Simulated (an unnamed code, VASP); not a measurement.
One calculation of CaO, two programs

File INCAR:

```
SYSTEM = CaO
ALGO = Normal
EDIFF = 1E-6
ENCUT = 520
GGA = PE
ISIF = 2
ISMEAR = 0
LASPH = .True.
LCHARG = .False.
LREAL = .False.
LWAVE = .False.
NBANDS = 24
NELM = 100
PREC = Accurate
SIGMA = 0.05
```

Contents of KPOINTS:

```
k-points
0
Gamma
  9 9 6
  0 0 0
```

File POSCAR:

```
CaO
1.0
    3.9474787099      0.0000000000      0.0000000000
   -1.9737393550      3.4186168437      0.0000000000
    0.0000000000      0.0000000000      4.5522324483
Ca O
2 2
Direct
    0.3333333333      0.6666666667      0.7500000000
    0.6666666667      0.3333333333      0.2500000000
    0.3333333333      0.6666666667      0.2500000000
    0.6666666667      0.3333333333      0.7500000000
```

Input for the unnamed code:

```yaml
crystal:
  lattice:
    - [3.9474787099, 0.0, 0.0]
    - [-1.973739355, 3.4186168437, 0.0]
    - [0.0, 0.0, 4.5522324483]
  atoms:
    - { symbol: Ca, position: [0.3333333333, 0.6666666667, 0.75] }
    - { symbol: Ca, position: [0.6666666667, 0.3333333333, 0.25] }
    - { symbol: O, position: [0.3333333333, 0.6666666667, 0.25] }
    - { symbol: O, position: [0.6666666667, 0.3333333333, 0.75] }
basis:
  ecutwfc: 520.0
kpoints:
  mp_grid: { grid: [9, 9, 6] }
hamiltonian:
  xc: pbe
scf:
  occupations: { method: gaussian, width: 0.05 }
output:
  forces: true
  stress: true
  eigenvalues: true
```

Alike in both runs: task single point; functional PBE; k mesh 9 × 9 × 6; occupations gaussian, width 0.05 eV; no spin polarisation.

|  | VASP | unnamed code |
| --- | --- | --- |
| version | VASP 6.6.1 | unnamed code |
| potentials or method | VASP PAW PBE potentials, release 64 (Ca_sv, O) | scalar-relativistic, plane waves, PAW |
| plane-wave cutoff (eV) | 520 | 520 |
| valence electrons in the cell | 32 | 32 |

The unnamed code gave:

| Quantity | Value |
| --- | --- |
| gap on the k mesh at the Fermi level (eV) | 3.26 |
| least direct gap on the mesh (eV) | 3.26 |
| pressure (GPa) | 9.3 |
| traceless stress, the component that is largest in VASP (GPa) | 6.16 |

Question: Estimate VASP's values.

Answer: gap on the k mesh at the Fermi level (eV): 3.24; least direct gap on the mesh (eV): 3.24; pressure (GPa): 10.0; traceless stress, the component that is largest in VASP (GPa): 6.41.

Time and hardware:

|  | unnamed code | VASP |
| --- | --- | --- |
| wall time | 7 s | not given |
| run on | 1 thread | 1 core |
| processor | Arm Neoverse N1 | Intel Xeon 8259CL |
| launch command | `dft run input.yaml --threads 1 --pin off --max-ram 2048MiB --backend cpu --events-out ev --progress --plain --runs-dir out` | `mpirun -np 1 vasp_std > vasp.out` |

Each run was timed once on a host shared with other jobs, which can slow it. A time includes anything else that the run computed. The unnamed code was a development build. These times show the scale of the cost.
